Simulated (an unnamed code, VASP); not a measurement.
Al3Ru2 in VASP and in the unnamed code

The input INCAR:

```
ALGO = Fast
EDIFF = 1E-6
ENCUT = 520
GGA = PS
ISIF = 2
ISMEAR = 0
LASPH = True
LCHARG = False
LREAL = False
LWAVE = False
NBANDS = 26
NELM = 80
PREC = Accurate
SIGMA = 0.1
```

The input KPOINTS:

```
k-points
0
Gamma
  24 24 24
```

The input POSCAR:

```
Al3Ru2
1.0
   -1.5389008750      1.5389008750      7.1431020300
    1.5389008750     -1.5389008750      7.1431020300
    1.5389008750      1.5389008750     -7.1431020300
Al Ru
3 2
Direct
    0.0000000000      0.0000000000      0.0000000000
    0.8061846200      0.8061846200      0.0000000000
    0.1938153800      0.1938153800      0.0000000000
    0.6058685700      0.6058685700      0.0000000000
    0.3941314300      0.3941314300      0.0000000000
```

Input for the unnamed code:

```yaml
crystal:
  lattice:
    - [-1.538900875, 1.538900875, 7.14310203]
    - [1.538900875, -1.538900875, 7.14310203]
    - [1.538900875, 1.538900875, -7.14310203]
  atoms:
    - { symbol: Al, position: [0.0, 0.0, 0.0] }
    - { symbol: Al, position: [0.80618462, 0.80618462, 0.0] }
    - { symbol: Al, position: [0.19381538, 0.19381538, 0.0] }
    - { symbol: Ru, position: [0.60586857, 0.60586857, 0.0] }
    - { symbol: Ru, position: [0.39413143, 0.39413143, 0.0] }
basis:
  ecutwfc: 420
kpoints:
  mp_grid: { grid: [24, 24, 24] }
hamiltonian:
  xc: pbesol
scf:
  occupations: { method: gaussian, width: 0.1 }
output:
  forces: true
  stress: true
  eigenvalues: true
```

Alike in both runs: task single point; functional PBEsol; k mesh 24 × 24 × 24; occupations gaussian, width 0.1 eV; no spin polarisation.

|  | VASP | unnamed code |
| --- | --- | --- |
| version | VASP 6.6.1 | unnamed code |
| potentials or method | VASP PAW PBE potentials, release 64 (Al, Ru_pv) | scalar-relativistic, plane waves, PAW |
| plane-wave cutoff (eV) | 520 | 420 |
| valence electrons in the cell | 37 | 41 |

|  | VASP | unnamed code | unnamed code less VASP |
| --- | --- | --- | --- |
| gap on the k mesh at the Fermi level (eV) | none | none | - |
| pressure (GPa) | -0.8 | -1.0 | -0.22 |
| traceless stress, the component that is largest in VASP (GPa) | -0.13 | -0.14 | -0.004 |
| rms of the force components (eV/Å) | 0.019 | 0.018 | -0.0013 |

VASP's potentials were made for PBE, not for PBEsol. Atom by atom the forces differ by 0.003 eV/Å (rms over components). A gap of «none» marks a metal or a gap that the smearing closes. VASP's potentials hold 37 valence electrons a cell and the unnamed code's 41, so a difference there can come from the potentials and not from the codes.

How long it took:

|  | VASP | unnamed code |
| --- | --- | --- |
| wall time | not given | 136 s |
| run on | 1 core | 1 thread |
| processor | virtual AMD Turin | AMD EPYC (Zen 3) |
| launch command | `mpirun -np 1 vasp_std > vasp.out` | `dft run input.yaml --threads 1 --pin off --max-ram 2560MiB --backend cpu --events-out ev --progress --plain --runs-dir out` |

Each time is that of a single run on a host shared with other jobs, which can slow it. A run may also have computed things that aren't shown. The unnamed code was a development build. These times show the scale of the cost.
